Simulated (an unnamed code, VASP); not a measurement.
One calculation of GaSe, two programs

File POSCAR:

```
GaSe
1.0
    3.7535241568      0.0000000000      0.0000000000
   -1.8767620784      3.2506472735      0.0000000000
    0.0000000000      0.0000000000     16.1143200315
Ga Se
4 4
Direct
    0.3333333333      0.6666666667      0.1745345898
    0.6666666667      0.3333333333      0.6745345898
    0.3333333333      0.6666666667      0.3254654102
    0.6666666667      0.3333333333      0.8254654102
    0.3333333333      0.6666666667      0.6026658878
    0.6666666667      0.3333333333      0.1026658878
    0.3333333333      0.6666666667      0.8973341122
    0.6666666667      0.3333333333      0.3973341122
```

Contents of INCAR.step1:

```
SYSTEM = GaSe
PREC     = Accurate       ! precision mode
ENCUT    = 550            ! plane-wave cutoff, eV
ISMEAR   = 0              ! smearing method
SIGMA    = 0.01           ! smearing width, eV
LREAL    = .FALSE.        ! projectors in reciprocal space
LASPH    = .TRUE.         ! aspherical terms in the spheres
NELM     = 120            ! most SCF steps
NBANDS   = 48             ! bands
GGA      = PE             ! functional
ALGO     = Normal         ! electronic algorithm
EDIFF    = 1E-5           ! SCF threshold, eV
LWAVE    = .TRUE.         ! write WAVECAR
LCHARG   = .FALSE.        ! write CHGCAR
GGA_COMPAT= .FALSE.
```

INCAR.step2

```
SYSTEM = GaSe
PREC     = Accurate       ! precision mode
ENCUT    = 550            ! plane-wave cutoff, eV
EDIFF    = 1E-6           ! SCF threshold, eV
ISMEAR   = 0              ! smearing method
SIGMA    = 0.01           ! smearing width, eV
LREAL    = .FALSE.        ! projectors in reciprocal space
LASPH    = .TRUE.         ! aspherical terms in the spheres
NELM     = 120            ! most SCF steps
ALGO     = Normal         ! electronic algorithm
ISIF     = 2              ! what is computed and relaxed
LWAVE    = .FALSE.        ! write WAVECAR
LCHARG   = .FALSE.        ! write CHGCAR
METAGGA  = R2SCAN         ! meta-GGA
LMIXTAU  = .TRUE.       
NBANDS   = 48             ! bands
ISTART   = 1            
GGA_COMPAT= .FALSE.
```

Contents of KPOINTS:

```
regular mesh
0
G
  12 12 2
  0 0 0
```

Input for the unnamed code:

```yaml
crystal:
  lattice:
    - [3.7535241568, 0.0, 0.0]
    - [-1.8767620784, 3.2506472735, 0.0]
    - [0.0, 0.0, 16.1143200315]
  atoms:
    - { symbol: Ga, position: [0.3333333333, 0.6666666667, 0.1745345898] }
    - { symbol: Ga, position: [0.6666666667, 0.3333333333, 0.6745345898] }
    - { symbol: Ga, position: [0.3333333333, 0.6666666667, 0.3254654102] }
    - { symbol: Ga, position: [0.6666666667, 0.3333333333, 0.8254654102] }
    - { symbol: Se, position: [0.3333333333, 0.6666666667, 0.6026658878] }
    - { symbol: Se, position: [0.6666666667, 0.3333333333, 0.1026658878] }
    - { symbol: Se, position: [0.3333333333, 0.6666666667, 0.8973341122] }
    - { symbol: Se, position: [0.6666666667, 0.3333333333, 0.3973341122] }
kpoints:
  mp_grid: { grid: [12, 12, 2] }
  band_path:
    path:
      - [0.0, 0.0, 0.0]
      - [0.5, 0.0, 0.0]
      - [0.3333333333, 0.3333333333, 0.0]
      - [0.0, 0.0, 0.5]
      - [0.5, 0.0, 0.5]
      - [0.3333333333, 0.3333333333, 0.5]
    npoints: 1
hamiltonian:
  xc: r2scan
  pseudopotentials: { paw: { folder: soft_1 } }
scf:
  occupations: { method: fixed }
  n_extra_bands: 6
output:
  forces: true
  stress: true
  eigenvalues: true
  write_density: true
  write_potential: true
  elf: true
  volumetric_format: npy
```

Alike in both runs: task single point; functional r2SCAN; k mesh 12 × 12 × 2; no spin polarisation.

|  | VASP | unnamed code |
| --- | --- | --- |
| version | VASP 6.6.1 | unnamed code |
| potentials or method | VASP PAW PBE potentials, release 64 (Ga_d, Se) | plane waves, PAW |
| plane-wave cutoff (eV) | 550 | 500 |
| occupations | gaussian, width 0.01 eV | fixed |
| valence electrons in the cell | 76 | 116 |

|  | VASP | unnamed code | unnamed code less VASP |
| --- | --- | --- | --- |
| gap on the k mesh at the Fermi level (eV) | 1.47 | 1.50 | +0.032 |
| pressure (GPa) | 0.9 | 0.8 | -0.08 |
| rms of the force components (eV/Å) | 0.006 | 0.013 | +0.0068 |

VASP's potentials were made for PBE, not for r2SCAN. Atom by atom the forces differ by 0.013 eV/Å (rms over components). VASP's potentials hold 76 valence electrons a cell and the unnamed code's 116, so a difference there can come from the potentials and not from the codes.

Time and hardware:

|  | unnamed code | VASP |
| --- | --- | --- |
| wall time | 8.2 s | not given |
| run on | 4 threads | 1 core |
| processor | AMD EPYC 9R45 (Zen 5) | Intel Xeon 6975P-C (Granite Rapids) |
| launch command | `dft run input.yaml --threads 4 --pin off --max-ram 7372MiB --backend cpu --events-out ev --progress --plain --runs-dir out` | `mpirun -np 1 vasp_std > vasp.out` |

Each run was timed once on a host shared with other jobs, which can slow it. A time includes anything else that the run computed. The unnamed code was a development build.
